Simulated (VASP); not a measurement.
# KSiH4 (P4_2/nmc) in VASP: single point with r2SCAN

Aim: the single point of KSiH4 with r2SCAN.

Program: VASP 6.6.1. These are calculated values, not measurements. Logs are shortened: lines on timing, memory, paths and dates and some standing lists are left out, and cuts for length are marked.

### Step 1. The cell of the first run

The structure is tetragonal, space group P4_2/nmc (No. 137). The conventional cell has a = 4.854 Å, b = 4.854 Å, c = 6.810 Å, α = 90.00°, β = 90.00°, γ = 90.00°. K (site symmetry -4m2) has 12 H at 2.87 to 2.90 Å and 6 Si at 3.40 to 3.43 Å within 3.8 Å. H (site symmetry m) has 1 Si at 1.25 Å within 1.7 Å. Si (site symmetry -4m2) has 4 H at 1.25 Å within 1.7 Å.

### Step 2. Single point, r2SCAN

POSCAR reads:

```
KSiH4
1.0
    4.8538680000      0.0000000000      0.0000000000
    0.0000000000      4.8538680000      0.0000000000
    0.0000000000      0.0000000000      6.8095710000
K H Si
2 8 2
Direct
    0.7500000000      0.2500000000      0.2500000000
    0.2500000000      0.7500000000      0.7500000000
    0.2500000000      0.5400000000      0.1440000000
    0.9600000000      0.2500000000      0.6440000000
    0.2500000000      0.9600000000      0.1440000000
    0.5400000000      0.2500000000      0.6440000000
    0.7500000000      0.4600000000      0.8560000000
    0.4600000000      0.7500000000      0.3560000000
    0.7500000000      0.0400000000      0.8560000000
    0.0400000000      0.7500000000      0.3560000000
    0.7500000000      0.2500000000      0.7500000000
    0.2500000000      0.7500000000      0.2500000000
```

INCAR.step1 reads:

```
SYSTEM = KSiH4
PREC = Accurate
ENCUT = 520
ISMEAR = -1
SIGMA = 0.1
LREAL = .False.
LASPH = .True.
NELM = 80
NBANDS = 29
GGA = PE
ALGO = Normal
EDIFF = 1E-4
LWAVE = .True.
LCHARG = .False.
```

INCAR.step2 reads:

```
SYSTEM = KSiH4
PREC = Accurate
ENCUT = 520
EDIFF = 1E-6
ISMEAR = -1
SIGMA = 0.1
LREAL = .False.
LASPH = .True.
NELM = 80
ALGO = Normal
ISIF = 2
LWAVE = .False.
LCHARG = .True.
METAGGA = R2SCAN
LMIXTAU = .True.
LELF = .True.
LVHAR = .True.
NBANDS = 29
ISTART = 1
```

KPOINTS reads:

```
regular mesh
0
Gamma
  7 7 5
  0 0 0
```

Potentials or basis: VASP PAW PBE potentials, release 64 (K_sv, H, Si).

Command:

```bash
> cat potpaw_PBE.64/K_sv/POTCAR potpaw_PBE.64/H/POTCAR potpaw_PBE.64/Si/POTCAR > POTCAR
> cp INCAR.step1 INCAR
> mpirun -np 1 vasp_std > vasp.out
> cp INCAR.step2 INCAR
> mpirun -np 1 vasp_std > vasp.out
```

OUTCAR:

```text
SYSTEM = KSiH4
   PREC = Accurate
   ENCUT = 520
   EDIFF = 1E-6
   ISMEAR = -1
   LREAL = .False.
   LASPH = .True.
   NELM = 80
   ISIF = 2
   METAGGA = R2SCAN
   ISTART = 1

 ion  position               nearest neighbor table
   1  0.750  0.250  0.250-  11 3.40  11 3.40  12 3.43  12 3.43  12 3.43  12 3.43
   2  0.250  0.750  0.750-  12 3.40  12 3.40  11 3.43  11 3.43  11 3.43  11 3.43
   3  0.250  0.540  0.144-  12 1.25
   4  0.960  0.250  0.644-  11 1.25
   5  0.250  0.960  0.144-  12 1.25
   6  0.540  0.250  0.644-  11 1.25
   7  0.750  0.460  0.856-  11 1.25
   8  0.460  0.750  0.356-  12 1.25
   9  0.750  0.040  0.856-  11 1.25
  10  0.040  0.750  0.356-  12 1.25
  11  0.750  0.250  0.750-   4 1.25   6 1.25   7 1.25   9 1.25   1 3.40   1 3.40   2 3.43   2 3.43
                             2 3.43   2 3.43
  12  0.250  0.750  0.250-   3 1.25   5 1.25   8 1.25  10 1.25   2 3.40   2 3.40   1 3.43   1 3.43
                             1 3.43   1 3.43

  LATTYP: Found a simple tetragonal cell.
 ALAT       =     4.8538680000
 C/A-ratio  =     1.4029163957

  Lattice vectors:

 A1 = (   4.8538680000,   0.0000000000,   0.0000000000)
 A2 = (   0.0000000000,   4.8538680000,   0.0000000000)
 A3 = (   0.0000000000,   0.0000000000,   6.8095710000)

Analysis of symmetry for initial positions (statically):
=====================================================================
 Subroutine PRICEL returns:
 Original cell was already a primitive cell.

 Routine SETGRP: Setting up the symmetry group for a
 simple tetragonal supercell.

 Subroutine GETGRP returns: Found 16 space group operations
 (whereof  2 operations were pure point group operations)
 out of a pool of 16 trial point group operations.

The static configuration has the point symmetry S_2 .
 The point group associated with its full space group is D_4h.

Analysis of symmetry for dynamics (positions and initial velocities):
=====================================================================
 Subroutine PRICEL returns:
 Original cell was already a primitive cell.

 Routine SETGRP: Setting up the symmetry group for a
 simple tetragonal supercell.

 Subroutine GETGRP returns: Found 16 space group operations
 (whereof  2 operations were pure point group operations)
 out of a pool of 16 trial point group operations.

[... 129 lines left out ...]
   POTIM  = 0.5000    time-step for ionic-motion
   TEBEG  =    0.0;   TEEND  =   0.0 temperature during run
   PSTRESS=    0.0 pullay stress
   NELECT =      34.0000    total number of electrons
   NUPDOWN=      -1.0000    fix difference up-down
   EMIN   =  10.00;   EMAX   =-10.00  energy-range for DOS
   EFERMI =   0.00;   METHOD = LEGACY
   ISMEAR =    -1;   SIGMA  =   0.10  broadening in eV -4-tet -1-fermi 0-gaus
   EFERMI_NEDOS =   21; number of points for ismear=-14 and -15
   IALGO  =     38    algorithm
   IMIX   =      4    mixing-type and parameters
     AMIX     =   0.40;   BMIX     =  1.00
     AMIX_MAG =   1.60;   BMIX_MAG =  1.00
  volume/ion in A,a.u.               =      13.37        90.22
  Fermi-wavevector in a.u.,A,eV,Ry     =   0.976044  1.844455 12.961743  0.952661
  Thomas-Fermi vector in A             =   2.106631
   LORBIT       =      0    0 simple, 1 ext, 2 COOP (PROOUT), +10 PAW based schemes
   METAGGA = R2SCAN    functional components
   LHFCALC =     F    Hartree Fock is set to
   AEXX    =    0.0000 exact exchange contribution
   IVDW    =     0    specifies the selected vdW correction
   LEPSILON=     F    determine dielectric tensor
   LRPA    =     F    only Hartree local field effects (RPA)
 non-spin polarized calculation
  energy-cutoff  :      520.00
  volume of cell :      160.43
 maximum number of plane-waves:      4354
   NGX = 19   NGY = 19   NGZ = 25

 number of electron      33.9999988 magnetization

 Free energy of the ion-electron system (eV)
  ---------------------------------------------------
  ext. energy  EPLUGINS =         0.00000000
  ---------------------------------------------------
  free energy    TOTEN  =       -49.63570396 eV

  energy without entropy =      -49.49729278  energy(sigma->0) =      -49.56649837

 E-fermi :   3.6921     XC(G=0):  -8.0717

 val. band max:        3.6585277041   @ k =   0.4286   0.0000   0.4000
 cond. band min:       3.7276256969   @ k =   0.4286   0.1429   0.0000
 fundamental gap:      0.0690979928
 Fermi energy:         3.6921322917

 k-point     1 :       0.0000    0.0000    0.0000
  band No.  band energies     occupation
      1     -30.7259      2.00000
      2     -30.7212      2.00000
      3     -13.5473      2.00000
      4     -13.4936      2.00000
      5     -13.4936      2.00000
      6     -13.4635      2.00000
[... 757 lines left out ...]
     28       8.2214      0.00000
     29       8.2352      0.00000

 [... further k-points ...]

------------------------ aborting loop because EDIFF is reached ----------------------------------------

  FORCE on cell =-STRESS in cart. coord.  units (eV):
  Direction    XX          YY          ZZ          XY          YZ          ZX
  --------------------------------------------------------------------------------------
  -------------------------------------------------------------------------------------
  Total       25.1452439     25.1452439     26.4707159      0.0000000      0.0000000     -0.0000000
  in kB      251.1139036    251.1139036    264.3507786      0.0000000      0.0000000     -0.0000000
  external PRESSURE =     255.5261953 kB  Pullay stress =       0.0000000 kB

 VOLUME and BASIS-vectors are now :
 -----------------------------------------------------------------------------
  energy-cutoff  :      520.00
  volume of cell :      160.43
      direct lattice vectors                 reciprocal lattice vectors
     4.853868000  0.000000000  0.000000000     0.206021260  0.000000000  0.000000000
     0.000000000  4.853868000  0.000000000     0.000000000  0.206021260  0.000000000
     0.000000000  0.000000000  6.809571000     0.000000000  0.000000000  0.146852129

 POSITION                                       TOTAL-FORCE (eV/Angst)
 -----------------------------------------------------------------------------------
      3.64040      1.21347      1.70239        -0.000000      0.000000      0.000000
      1.21347      3.64040      5.10718        -0.000000      0.000000      0.000000
      1.21347      2.62109      0.98058        -0.000000     -6.322637     -4.543701
      4.65971      1.21347      4.38536         6.322637      0.000000     -4.543701
      1.21347      4.65971      0.98058        -0.000000      6.322637     -4.543701
      2.62109      1.21347      4.38536        -6.322637      0.000000     -4.543701
      3.64040      2.23278      5.82899        -0.000000      6.322637      4.543701
      2.23278      3.64040      2.42421         6.322637      0.000000      4.543701
      3.64040      0.19415      5.82899        -0.000000     -6.322637      4.543701
      0.19415      3.64040      2.42421        -6.322637      0.000000      4.543701
      3.64040      1.21347      5.10718        -0.000000      0.000000      0.000000
      1.21347      3.64040      1.70239        -0.000000      0.000000      0.000000
 -----------------------------------------------------------------------------------
    total drift:                                0.000000      0.000000      0.000000

  FREE ENERGIE OF THE ION-ELECTRON SYSTEM (eV)
  ---------------------------------------------------
  free  energy   TOTEN  =       -49.6357039557 eV

  energy  without entropy=      -49.4972927762  energy(sigma->0) =      -49.56649837
```

Wall time 8.7 min (1 thread of Oxide Virtual Turin-like, shared host); peak memory 0.31 GiB.

What came out:

| Quantity | Value |
| --- | --- |
| Free energy | -49.6357 eV |
| Pressure | 25.6 GPa |
| Largest force | 7.786 eV/Å |
| Band gap on the k mesh | zero (band 17 reaches 3.81 eV, above the bottom of band 18 at 3.00 eV) |

Forces on the atoms (eV/Å):
```
K    0.000  0.000  0.000
K    0.000  0.000  0.000
H    0.000 -6.323 -4.544
H    6.323  0.000 -4.544
H    0.000  6.323 -4.544
H   -6.323  0.000 -4.544
H    0.000  6.323  4.544
H    6.323  0.000  4.544
H    0.000 -6.323  4.544
H   -6.323  0.000  4.544
Si   0.000  0.000  0.000
Si   0.000  0.000  0.000
```

Levels at points of the mesh, in eV from the Fermi level:
| k point | band 15 | band 16 | band 17 | band 18 | band 19 | band 20 |
| --- | --- | --- | --- | --- | --- | --- |
| (0.00, 0.00, 0.00) | -8.03 | -8.03 | -0.65 | 0.30 | 0.42 | 0.67 |

Caveat: the PAW data sets were made with another functional, which shifts forces and pressure a little.
